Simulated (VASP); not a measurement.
# Fe (Fm-3m) in VASP: single point with PBEsol

Aim: the single point of Fe with PBEsol.

All numbers are computed with VASP 6.6.1; they aren't measurements. Logs are shortened: lines on timing, memory, paths and dates and some standing lists are left out, and cuts for length are marked.

## (1) The cell of the first run

The structure is cubic, space group Fm-3m (No. 225). Conventional cell: a = 3.623 Å, b = 3.623 Å, c = 3.623 Å, α = 90.00°, β = 90.00°, γ = 90.00°. Fe (site symmetry m-3m) has 12 Fe at 2.56 Å within 3.4 Å.

This isn't the form of Fe at room conditions, which is bcc.

## (2) Single point, PBEsol, collinear spin, antiferromagnetic start

Input file INCAR:

```
  PREC = Accurate
  ENCUT = 520
  EDIFF = 1E-6
  ISMEAR = 0
  SIGMA = 0.1
  LREAL = False
  LASPH = True
  NELM = 150
  ALGO = Normal
  ISIF = 2
  LWAVE = False
  LCHARG = True
  ISPIN = 2
  MAGMOM = 4 -4
  LORBIT = 11
  LMAXMIX = 4
  GGA = PS
  LELF = True
  LVHAR = True
  ISYM = 0
  NBANDS = 19
```

Input file KPOINTS:

```
regular mesh
0
Gamma
  8 10 13
```

Input file POSCAR:

```
Fe
1.0
   -1.8113300000     -1.8113300000     -3.6226600000
    1.8113300000     -1.8113300000      0.0000000000
   -1.8113300000     -1.8113300000      0.0000000000
Fe
2
Direct
    0.0000000000      0.0000000000      0.0000000000
    0.5000000000      0.5000000000      0.0000000000
```

Potentials or basis: VASP PAW PBE potentials, release 64 (Fe).

On the command line:

```bash
$ cat potpaw_PBE.64/Fe/POTCAR > POTCAR
$ mpirun -np 1 vasp_std > vasp.out
```

OUTCAR:

```text
PREC = Accurate
   ENCUT = 520
   EDIFF = 1E-6
   ISMEAR = 0
   LREAL = False
   LASPH = True
   NELM = 150
   ISIF = 2
   ISPIN = 2
   LORBIT = 11
   GGA = PS
   ISYM = 0

 ion  position               nearest neighbor table
   1  0.000  0.000  0.000-   2 2.56   2 2.56   2 2.56   2 2.56   2 2.56   2 2.56   2 2.56   2 2.56

   2  0.500  0.500  0.000-   1 2.56   1 2.56   1 2.56   1 2.56   1 2.56   1 2.56   1 2.56   1 2.56

IMPORTANT INFORMATION: All symmetrisations will be switched off!
NOSYMM: (Re-)initialisation of all symmetry stuff for point group C_1.

----------------------------------------------------------------------------------------

                                     Primitive cell

  volume of cell :      23.7713

  direct lattice vectors                    reciprocal lattice vectors
    -1.811330000 -1.811330000 -3.622660000     0.000000000  0.000000000 -0.276040258
     1.811330000 -1.811330000  0.000000000     0.276040258 -0.276040258  0.000000000
    -1.811330000 -1.811330000  0.000000000    -0.276040258 -0.276040258  0.276040258

  length of vectors
     4.436834256  2.561607452  2.561607452     0.276040258  0.390379876  0.478115751

  position of ions in fractional coordinates (direct lattice)
     0.000000000  0.000000000  0.000000000
     0.500000000  0.500000000  0.000000000

  ion indices of the primitive-cell ions
   primitive index   ion index
                 1           1
                 2           2

----------------------------------------------------------------------------------------

 KPOINTS: regular mesh

Automatic generation of k-mesh.
 Grid dimensions read from file:
 generate k-points for:    8   10   13

 Generating k-lattice:

  Cartesian coordinates                     Fractional coordinates (reciprocal lattice)
     0.000000000  0.000000000 -0.034505032     0.125000000  0.000000000  0.000000000
     0.027604026 -0.027604026  0.000000000     0.000000000  0.100000000  0.000000000
    -0.021233866 -0.021233866  0.021233866     0.000000000  0.000000000  0.076923077

  Length of vectors
     0.034505032  0.039037988  0.036778135

  Shift w.r.t. Gamma in fractional coordinates (k-lattice)
     0.000000000  0.000000000  0.000000000

 -----------------------------------------------------------------------------
|                                                                             |
|           W    W    AA    RRRRR   N    N  II  N    N   GGGG   !!!           |
|           W    W   A  A   R    R  NN   N  II  NN   N  G    G  !!!           |
[... 93 lines left out ...]
   GGA     = PS    functional components
   LHFCALC =     F    Hartree Fock is set to
   AEXX    =    0.0000 exact exchange contribution
   IVDW    =     0    specifies the selected vdW correction
   LEPSILON=     F    determine dielectric tensor
   LRPA    =     F    only Hartree local field effects (RPA)
 spin polarized calculation
 Gauss-broadening in eV      SIGMA  =   0.10
  energy-cutoff  :      520.00
  volume of cell :       23.77
 maximum number of plane-waves:       664
 NGX is ok and might be reduce to    36

 number of electron      15.9999999 magnetization      -0.0006870

 number of electron      15.9999999 magnetization       0.0000650

 Free energy of the ion-electron system (eV)
  ---------------------------------------------------
  ext. energy  EPLUGINS =         0.00000000
  ---------------------------------------------------
  free energy    TOTEN  =       -17.39479787 eV

  energy without entropy =      -17.37412721  energy(sigma->0) =      -17.38446254

 E-fermi :   5.5350     XC(G=0): -13.0435

 val. band max:        5.5330554597   @ k =   0.5000  -0.1000   0.1538
 cond. band min:       5.5359399177   @ k =   0.2500   0.5000   0.4615
 fundamental gap:      0.0028844580
 Fermi energy:         5.5350273175

 spin component 1

 k-point     1 :       0.0000    0.0000    0.0000
  band No.  band energies     occupation
      1      -2.9297      1.00000
      2       0.9902      1.00000
      3       1.6419      1.00000
      4       3.5645      1.00000
      5       3.5719      1.00000
      6       4.1035      1.00000
[... 517 lines left out ...]
     18      26.8864      0.00000
     19      29.1910      0.00000

 [... further k-points ...]

 spin component 2

 k-point     1 :       0.0000    0.0000    0.0000
  band No.  band energies     occupation
      1      -2.9297      1.00000
      2       0.9902      1.00000
      3       1.6420      1.00000
      4       3.5645      1.00000
      5       3.5719      1.00000
      6       4.1035      1.00000
[... 517 lines left out ...]
     18      26.8864      0.00000
     19      29.1910      0.00000

 [... further k-points ...]

------------------------ aborting loop because EDIFF is reached ----------------------------------------

  FORCE on cell =-STRESS in cart. coord.  units (eV):
  Direction    XX          YY          ZZ          XY          YZ          ZX
  --------------------------------------------------------------------------------------
  -------------------------------------------------------------------------------------
  Total       -4.1507512     -4.1507130     -2.0645824     -0.0366972     -0.0021933     -0.0021928
  in kB     -279.7593109   -279.7567417   -139.1522008     -2.4733804     -0.1478304     -0.1477933
  external PRESSURE =    -232.8894178 kB  Pullay stress =       0.0000000 kB

 VOLUME and BASIS-vectors are now :
 -----------------------------------------------------------------------------
  energy-cutoff  :      520.00
  volume of cell :       23.77
      direct lattice vectors                 reciprocal lattice vectors
    -1.811330000 -1.811330000 -3.622660000     0.000000000  0.000000000 -0.276040258
     1.811330000 -1.811330000  0.000000000     0.276040258 -0.276040258  0.000000000
    -1.811330000 -1.811330000  0.000000000    -0.276040258 -0.276040258  0.276040258

 POSITION                                       TOTAL-FORCE (eV/Angst)
 -----------------------------------------------------------------------------------
      0.00000      0.00000      0.00000        -0.000000      0.000000      0.000000
      0.00000     -1.81133     -1.81133         0.000000     -0.000000     -0.000000
 -----------------------------------------------------------------------------------
    total drift:                               -0.000000     -0.000001     -0.000000

  FREE ENERGIE OF THE ION-ELECTRON SYSTEM (eV)
  ---------------------------------------------------
  free  energy   TOTEN  =       -17.3947978729 eV

  energy  without entropy=      -17.3741272056  energy(sigma->0) =      -17.38446254

 total charge

# of ion       s       p       d       tot
------------------------------------------
    1        0.477   0.517   6.179   7.173
    2        0.477   0.517   6.179   7.173
--------------------------------------------------
tot          0.955   1.034  12.357  14.345

 magnetization (x)

# of ion       s       p       d       tot
------------------------------------------
    1        0.021   0.037   1.838   1.896
    2       -0.021  -0.037  -1.838  -1.896
--------------------------------------------------
tot         -0.000  -0.000   0.000   0.000
```

stdout:

```text
POSCAR found type information on POSCAR Fe
 POSCAR found :  1 types and       2 ions
 scaLAPACK will be used
 -----------------------------------------------------------------------------
|                                                                             |
|                                                                             |
[... 21 lines left out ...]
|     Results are often still useful ...                                      |
|                                                                             |
 -----------------------------------------------------------------------------

 POSCAR, INCAR and KPOINTS ok, starting setup
 FFT: planning ... GRIDC
 FFT: planning ... GRID_SOFT
 FFT: planning ... GRID
 WAVECAR not read
 entering main loop
```

It took 9.1 min on 1 thread of Intel Xeon 8259CL, shared host; peak memory 0.42 GiB.

Results:

* Free energy: -17.3948 eV
* Pressure: -23.3 GPa
* Band gap on the k mesh: zero (filled and empty bands overlap)
* Net moment: 0.00 μB per cell
* Site moments: Fe +1.90, -1.90 μB
* Valence electrons inside the program's atomic spheres: Fe 7.17

Levels at points of the mesh, in eV from the Fermi level:
Spin up:
| k point | band 6 | band 7 | band 8 | band 9 | band 10 | band 11 |
| --- | --- | --- | --- | --- | --- | --- |
| (0.00, 0.00, 0.00) | -1.43 | -1.15 | -0.27 | 1.03 | 1.04 | 1.31 |
| (0.50, 0.00, 0.00) | -1.57 | -1.56 | -1.09 | -0.34 | 0.24 | 0.25 |
| (0.00, 0.50, 0.00) | -1.76 | -1.44 | -1.34 | 0.18 | 0.54 | 1.33 |
| (0.50, 0.50, 0.00) | -1.12 | -0.27 | -0.19 | 0.06 | 0.83 | 0.95 |
Spin down:
```
           k point  band 5  band 6  band 7  band 8  band 9  band 10  band 11  band 12
(0.00, 0.00, 0.00)   -1.96   -1.43   -1.15   -0.27    1.03     1.04     1.31     2.44
(0.50, 0.00, 0.00)   -2.00   -1.57   -1.56   -1.09   -0.34     0.24     0.25     1.22
(0.00, 0.50, 0.00)   -1.97   -1.76   -1.44   -1.34    0.18     0.54     1.33     2.67
(0.50, 0.50, 0.00)   -1.87   -1.12   -0.27   -0.19    0.06     0.83     0.95     1.09
```

Caveat: the stress differs along the axes, from -28 to -14 GPa; the antiferromagnetic order is the one typed at the start, and another may lie lower; the PAW data sets were made with another functional, which shifts forces and pressure a little.
